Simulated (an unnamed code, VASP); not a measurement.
# One calculation of SnSO, two programs

INCAR

```
SYSTEM = SnSO
PREC     = Accurate       ! precision mode
ENCUT    = 520            ! plane-wave cutoff, eV
EDIFF    = 1E-6           ! SCF threshold, eV
ISMEAR   = -1             ! smearing method
SIGMA    = 0.02           ! smearing width, eV
LREAL    = .False.        ! projectors in reciprocal space
LASPH    = .True.         ! aspherical terms in the spheres
NELM     = 60             ! most SCF steps
ALGO     = Normal         ! electronic algorithm
ISIF     = 2              ! what is computed and relaxed
LWAVE    = .False.        ! write WAVECAR
LCHARG   = .False.        ! write CHGCAR
LDIPOL   = .True.       
IDIPOL   = 3            
DIPOL    = 0.5 0.5 0.309
GGA      = PE             ! functional
NBANDS   = 20             ! bands
```

Contents of KPOINTS:

```
Automatic mesh
0
Gamma
  12 12 1
  0 0 0
```

Contents of POSCAR:

```
SnSO
1.0
    3.4272658752      0.0000000000      0.0000000000
   -1.7136329376      2.9680993135      0.0000000000
    0.0000000000      0.0000000000     29.1107887816
Sn O S
1 1 1
Direct
    0.0000000000      0.0000000000      0.3160354285
    0.3333333333      0.6666666667      0.3476726641
    0.6666666667      0.3333333333      0.2637830929
```

Input for the unnamed code:

```yaml
crystal:
  lattice:
    - [3.4272658752, 0.0, 0.0]
    - [-1.7136329376, 2.9680993135, 0.0]
    - [0.0, 0.0, 29.1107887816]
  atoms:
    - { symbol: Sn, position: [0.0, 0.0, 0.3160354285] }
    - { symbol: O, position: [0.3333333333, 0.6666666667, 0.3476726641] }
    - { symbol: S, position: [0.6666666667, 0.3333333333, 0.2637830929] }
  periodic: [true, true, false]
kpoints:
  mp_grid: { grid: [12, 12, 1] }
  band_path:
    path:
      - [0, 0, 0]
      - [0.5, 0, 0]
      - [0.3333333333333, 0.3333333333333, 0]
      - [0, 0, 0]
    npoints: 10
hamiltonian:
  xc: pbe
scf:
  occupations: { method: fermi_dirac, width: 0.02 }
  n_extra_bands: 4
output:
  forces: true
  stress: true
  eigenvalues: true
```

Alike in both runs: task single point; functional PBE; k mesh 12 × 12 × 1; occupations fermi-dirac, width 0.02 eV; no spin polarisation.

|  | VASP | unnamed code |
| --- | --- | --- |
| version | VASP 6.6.1 | unnamed code |
| potentials or method | VASP PAW PBE potentials, release 64 (Sn_d, O, S) | plane waves, PAW |
| plane-wave cutoff (eV) | 520 | 420 |
| valence electrons in the cell | 26 | 26 |

```tsv
	VASP	unnamed code	unnamed code less VASP
gap on the k mesh at the Fermi level (eV)	0.88	0.91	+0.024
rms of the force components (eV/Å)	0.188	0.180	-0.0077
```

Atom by atom the forces differ by 0.029 eV/Å (rms over components). The functional is the same, so the differences come from potentials, cutoffs and numerics.

Cost of the runs:

- unnamed code: 7.7 s of wall time on 2 threads of an AMD EPYC 7R13 (Zen 3), started by `dft run input.yaml --threads 2 --pin off --max-ram 20275MiB --backend cpu --events-out ev --progress --plain --runs-dir out`.

Each time is that of a single run on a host shared with other jobs, which can slow it. A time includes anything else that the run computed. The unnamed code was a development build.
